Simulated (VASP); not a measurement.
# MnAs (P6_3/mmc) in VASP: further runs, part 2 of 2

VASP 6.6.1.

**3. Single point, PBE, collinear spin (16.88 Å³/atom)**

This run uses another cell than the first one, of 16.88 Å³/atom.

File INCAR:

```
PREC     = Accurate       # precision mode
ENCUT    = 500            # plane-wave cutoff, eV
EDIFF    = 1E-6           # SCF threshold, eV
ISMEAR   = 0              # smearing method
SIGMA    = 0.1            # smearing width, eV
LREAL    = False          # projectors in reciprocal space
LASPH    = True           # aspherical terms in the spheres
NELM     = 200            # most SCF steps
ALGO     = Normal         # electronic algorithm
ISIF     = 2              # what is computed and relaxed
LWAVE    = False          # write WAVECAR
LCHARG   = False          # write CHGCAR
ISPIN    = 2              # spin polarisation
MAGMOM   = 3.14 3.14 -0.12 -0.12 # initial moments
LORBIT   = 11             # projections on sites
LMAXMIX  = 4              # l up to which the mixer works
GGA      = PE             # functional
NBANDS   = 30             # bands
GGA_COMPAT= False
```

File KPOINTS:

```
Automatic mesh
0
Gamma
  12 12 8
```

File POSCAR:

```
MnAs
1.0
    3.7410370014      0.0000000000      0.0000000000
   -1.8705185007      3.2398330797      0.0000000000
    0.0000000000      0.0000000000      5.5705903611
Mn As
2 2
Direct
    0.0000000000      0.0000000000      0.0000000000
    0.0000000000      0.0000000000      0.5000000000
    0.3333333333      0.6666666667      0.2500000000
    0.6666666667      0.3333333333      0.7500000000
```

Potentials or basis: VASP PAW PBE potentials, release 64 (Mn_pv, As).

Started as:

```
cat potpaw_PBE.64/Mn_pv/POTCAR potpaw_PBE.64/As/POTCAR > POTCAR
mpirun -np 1 vasp_std > vasp.out
```

OUTCAR:

```text
PREC = Accurate
   ENCUT = 500
   EDIFF = 1E-6
   ISMEAR = 0
   LREAL = False
   LASPH = True
   NELM = 200
   ISIF = 2
   ISPIN = 2
   LORBIT = 11
   GGA = PE

 ion  position               nearest neighbor table
   1  0.000  0.000  0.000-   3 2.57   4 2.57   3 2.57   4 2.57   4 2.57   3 2.57   2 2.79   2 2.79

   2  0.000  0.000  0.500-   3 2.57   4 2.57   3 2.57   4 2.57   4 2.57   3 2.57   1 2.79   1 2.79

   3  0.333  0.667  0.250-   1 2.57   2 2.57   1 2.57   2 2.57   1 2.57   2 2.57
   4  0.667  0.333  0.750-   1 2.57   2 2.57   1 2.57   2 2.57   1 2.57   2 2.57

  LATTYP: Found a hexagonal cell.
 ALAT       =     3.7410370014
 C/A-ratio  =     1.4890497899

  Lattice vectors:

 A1 = (   3.7410370014,   0.0000000000,   0.0000000000)
 A2 = (  -1.8705185007,   3.2398330797,   0.0000000000)
 A3 = (   0.0000000000,   0.0000000000,   5.5705903611)

Analysis of symmetry for initial positions (statically):
=====================================================================
 Subroutine PRICEL returns:
 Original cell was already a primitive cell.

 Routine SETGRP: Setting up the symmetry group for a
 hexagonal supercell.

 Subroutine GETGRP returns: Found 24 space group operations
 (whereof 12 operations were pure point group operations)
 out of a pool of 24 trial point group operations.

The static configuration has the point symmetry D_3d.
 The point group associated with its full space group is D_6h.

Analysis of symmetry for dynamics (positions and initial velocities):
=====================================================================
 Subroutine PRICEL returns:
 Original cell was already a primitive cell.

 Routine SETGRP: Setting up the symmetry group for a
 hexagonal supercell.

 Subroutine GETGRP returns: Found 24 space group operations
 (whereof 12 operations were pure point group operations)
 out of a pool of 24 trial point group operations.

The dynamic configuration has the point symmetry D_3d.
 The point group associated with its full space group is D_6h.

Analysis of structural, dynamic, and magnetic symmetry:
=====================================================================
 Subroutine PRICEL returns:
 Original cell was already a primitive cell.

 Routine SETGRP: Setting up the symmetry group for a
 hexagonal supercell.

 Subroutine GETGRP returns: Found 24 space group operations
 (whereof 12 operations were pure point group operations)
 out of a pool of 24 trial point group operations.

The overall configuration has the point symmetry D_3d.
 The point group associated with its full space group is D_6h.

 Subroutine INISYM returns: Found 24 space group operations
 (whereof 12 operations are pure point group operations),
 and found     1 'primitive' translations

----------------------------------------------------------------------------------------

                                     Primitive cell

  volume of cell :      67.5174

  direct lattice vectors                    reciprocal lattice vectors
     3.741037001  0.000000000  0.000000000     0.267305563  0.154328938  0.000000000
    -1.870518501  3.239833080  0.000000000     0.000000000  0.308657877  0.000000000
[... 87 lines left out ...]
   ENCUT  =  500.0 eV  36.75 Ry    6.06 a.u.   6.82  6.82 10.16*2*pi/ulx,y,z
   NELM   =    200;   NELMIN=  2; NELMDL= -5     # of ELM steps
   EDIFF  = 0.1E-05   stopping-criterion for ELM
   LREAL  =      F    real-space projection
   EDIFFG = 0.1E-04   stopping-criterion for IOM
   NSW    =      0    number of steps for IOM
   IBRION =     -1    ionic relax: 0-MD 1-quasi-New 2-CG
   NFREE  =      0    steps in history (QN), initial steepest desc. (CG)
   ISIF   =      2    stress and relaxation
   ISYM   =      2    0-nonsym 1-usesym 2-fastsym
   POTIM  = 0.5000    time-step for ionic-motion
   TEBEG  =    0.0;   TEEND  =   0.0 temperature during run
   PSTRESS=    0.0 pullay stress
   NELECT =      36.0000    total number of electrons
   NUPDOWN=      -1.0000    fix difference up-down
   EMIN   =  10.00;   EMAX   =-10.00  energy-range for DOS
   EFERMI =   0.00;   METHOD = LEGACY
   ISMEAR =     0;   SIGMA  =   0.10  broadening in eV -4-tet -1-fermi 0-gaus
   EFERMI_NEDOS =   21; number of points for ismear=-14 and -15
   IALGO  =     38    algorithm
   IMIX   =      4    mixing-type and parameters
     AMIX     =   0.40;   BMIX     =  1.00
     AMIX_MAG =   1.60;   BMIX_MAG =  1.00
  volume/ion in A,a.u.               =      16.88       113.91
  Fermi-wavevector in a.u.,A,eV,Ry     =   1.327508  2.508626 23.977229  1.762277
  Thomas-Fermi vector in A             =   2.456815
   LORBIT       =     11    0 simple, 1 ext, 2 COOP (PROOUT), +10 PAW based schemes
   GGA     = PE    functional components
   LHFCALC =     F    Hartree Fock is set to
   AEXX    =    0.0000 exact exchange contribution
   IVDW    =     0    specifies the selected vdW correction
   LEPSILON=     F    determine dielectric tensor
   LRPA    =     F    only Hartree local field effects (RPA)
 spin polarized calculation
 Gauss-broadening in eV      SIGMA  =   0.10
  energy-cutoff  :      500.00
  volume of cell :       67.52
 maximum number of plane-waves:      1736
 NGX is ok and might be reduce to    28

 number of electron      35.9999998 magnetization       6.2267862

 Free energy of the ion-electron system (eV)
  ---------------------------------------------------
  ext. energy  EPLUGINS =         0.00000000
  ---------------------------------------------------
  free energy    TOTEN  =       -28.24526976 eV

  energy without entropy =      -28.23222346  energy(sigma->0) =      -28.23874661

 E-fermi :   6.8531     XC(G=0): -11.1864

 val. band max:        6.8507342606   @ k =   0.3333   0.0833   0.5000
 cond. band min:       6.8547353966   @ k =   0.2500  -0.0000   0.2500
 fundamental gap:      0.0040011359
 Fermi energy:         6.8531481474

 spin component 1

 k-point     1 :       0.0000    0.0000    0.0000
  band No.  band energies     occupation
      1     -43.0826      1.00000
      2     -43.0826      1.00000
      3     -43.0706      1.00000
      4     -43.0706      1.00000
      5     -42.8670      1.00000
      6     -42.7462      1.00000
[... 781 lines left out ...]
     29      16.2407      0.00000
     30      16.6061      0.00000

 [... further k-points ...]

 spin component 2

 k-point     1 :       0.0000    0.0000    0.0000
  band No.  band energies     occupation
      1     -39.6590      1.00000
      2     -39.6590      1.00000
      3     -39.6575      1.00000
      4     -39.6447      1.00000
      5     -39.6447      1.00000
      6     -39.5169      1.00000
[... 781 lines left out ...]
     29      16.5646      0.00000
     30      16.9702      0.00000

 [... further k-points ...]

------------------------ aborting loop because EDIFF is reached ----------------------------------------

  FORCE on cell =-STRESS in cart. coord.  units (eV):
  Direction    XX          YY          ZZ          XY          YZ          ZX
  --------------------------------------------------------------------------------------
  -------------------------------------------------------------------------------------
  Total       -1.2718249     -1.2718249     -1.2986957      0.0000000     -0.0000000      0.0000000
  in kB      -30.1801959    -30.1801959    -30.8178353      0.0000000     -0.0000000      0.0000000
  external PRESSURE =     -30.3927424 kB  Pullay stress =       0.0000000 kB

 VOLUME and BASIS-vectors are now :
 -----------------------------------------------------------------------------
  energy-cutoff  :      500.00
  volume of cell :       67.52
      direct lattice vectors                 reciprocal lattice vectors
     3.741037001  0.000000000  0.000000000     0.267305563  0.154328938  0.000000000
    -1.870518501  3.239833080  0.000000000     0.000000000  0.308657877  0.000000000
     0.000000000  0.000000000  5.570590361     0.000000000  0.000000000  0.179514187

 POSITION                                       TOTAL-FORCE (eV/Angst)
 -----------------------------------------------------------------------------------
      0.00000      0.00000      0.00000        -0.000000     -0.000000      0.000000
      0.00000      0.00000      2.78530        -0.000000     -0.000000      0.000000
     -0.00000      2.15989      1.39265        -0.000000      0.000000      0.000000
      1.87052      1.07994      4.17794         0.000000      0.000000     -0.000000
 -----------------------------------------------------------------------------------
    total drift:                               -0.000000      0.000000      0.000000

  FREE ENERGIE OF THE ION-ELECTRON SYSTEM (eV)
  ---------------------------------------------------
  free  energy   TOTEN  =       -28.2452697645 eV

  energy  without entropy=      -28.2322234564  energy(sigma->0) =      -28.23874661

 total charge

# of ion       s       p       d       tot
------------------------------------------
    1        0.284   6.244   5.061  11.589
    2        0.284   6.244   5.061  11.589
    3        1.226   1.508   0.050   2.784
    4        1.226   1.508   0.050   2.784
--------------------------------------------------
tot          3.020  15.504  10.223  28.746

 magnetization (x)

# of ion       s       p       d       tot
------------------------------------------
    1        0.036   0.025   3.114   3.175
    2        0.036   0.025   3.114   3.175
    3        0.009  -0.143   0.008  -0.126
    4        0.009  -0.143   0.008  -0.126
--------------------------------------------------
tot          0.090  -0.237   6.245   6.098
```

Run time: 8.8 min. Hardware: 1 thread of Oxide Virtual Turin-like, shared host; peak memory 0.35 GiB.

Results:

```
Free energy                                           : -28.2453 eV
Pressure                                              : -3.0 GPa
Net moment                                            : 6.23 μB per cell
Site moments                                          : Mn +3.17; As -0.13 μB
Valence electrons inside the program's atomic spheres : Mn 11.59; As 2.78
```

Levels at points of the mesh, in eV from the Fermi level:
Spin up:
| k point | band 19 | band 20 | band 21 | band 22 | band 23 | band 24 |
| --- | --- | --- | --- | --- | --- | --- |
| (0.00, 0.00, 0.00) | -0.28 | 0.46 | 0.46 | 1.72 | 2.80 | 2.80 |
| (0.50, 0.00, 0.00) | -2.04 | -1.80 | -1.59 | -0.56 | 1.18 | 3.21 |
| (0.00, 0.00, 0.50) | -0.93 | -0.93 | 2.01 | 2.01 | 2.01 | 2.01 |
| (0.50, 0.00, 0.50) | -1.94 | -1.94 | 0.45 | 0.45 | 1.35 | 1.35 |
Spin down:
```tsv
k point	band 12	band 13	band 14	band 15	band 16	band 17	band 18	band 19
(0.00, 0.00, 0.00)	-1.21	-0.18	-0.18	0.03	0.03	0.42	0.42	1.37
(0.50, 0.00, 0.00)	-3.07	-2.74	-2.19	-1.37	0.68	0.69	0.79	0.87
(0.00, 0.00, 0.50)	-2.08	-2.08	-2.08	0.40	0.40	0.40	0.40	0.71
(0.50, 0.00, 0.50)	-2.47	-2.24	-2.24	-0.02	-0.02	0.92	0.92	1.02
```

Caveat: the cell stands under tension.
